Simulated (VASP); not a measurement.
Wanted: the native input for a VASP 6.6.1 run.

| Item | Value |
| --- | --- |
| Task | single point |
| Functional | PBE |
| Potentials or basis | VASP PAW PBE potentials, release 64 (Be) |
| Cutoff | 520 eV |
| k mesh | 28 × 28 × 28 |
| Occupations | gaussian, width 0.1 eV |
| Spin | no spin polarisation |
| Dipole correction | no |
| Further INCAR settings | ALGO = Fast; EDIFF = 1e-06; NBANDS = 9 |

The structure of Be lies in POSCAR:

```
Be
1.0
    1.0838229589     -3.7720654423     -0.0295388234
    1.0838229589      3.7720654423     -0.0295388234
   -1.0302233048      0.0000000000      1.9949423469
Be
2
Direct
    0.8749969589      0.1250030411      0.2500000000
    0.1250030411      0.8749969589      0.7500000000
```

These files were run (other wordings do the same):

INCAR

```
SYSTEM = Be
ALGO     = Fast           ! electronic algorithm
EDIFF    = 1E-6           ! SCF threshold, eV
ENCUT    = 520            ! plane-wave cutoff, eV
GGA      = PE             ! functional
ISIF     = 2              ! what is computed and relaxed
ISMEAR   = 0              ! smearing method
LASPH    = .TRUE.         ! aspherical terms in the spheres
LCHARG   = .FALSE.        ! write CHGCAR
LREAL    = .FALSE.        ! projectors in reciprocal space
LWAVE    = .FALSE.        ! write WAVECAR
NBANDS   = 9              ! bands
NELM     = 80             ! most SCF steps
PREC     = Accurate       ! precision mode
SIGMA    = 0.1            ! smearing width, eV
```

KPOINTS

```
k-points
0
G
  28 28 28
  0 0 0
```

Potentials or basis: VASP PAW PBE potentials, release 64 (Be).

Command:

```console
$ cat potpaw_PBE.64/Be/POTCAR > POTCAR
$ mpirun -np 1 vasp_std > vasp.out
```

It gave:

```
Pressure               : 0.2 GPa
Band gap on the k mesh : zero (bands 2 and 3 overlap by 2.22 eV)
```

It took 14 min on 1 thread of Intel(R) Xeon(R) Platinum 8375C CPU @ 2.90GHz (Ice Lake), on a shared host, peak memory 0.77 GiB.
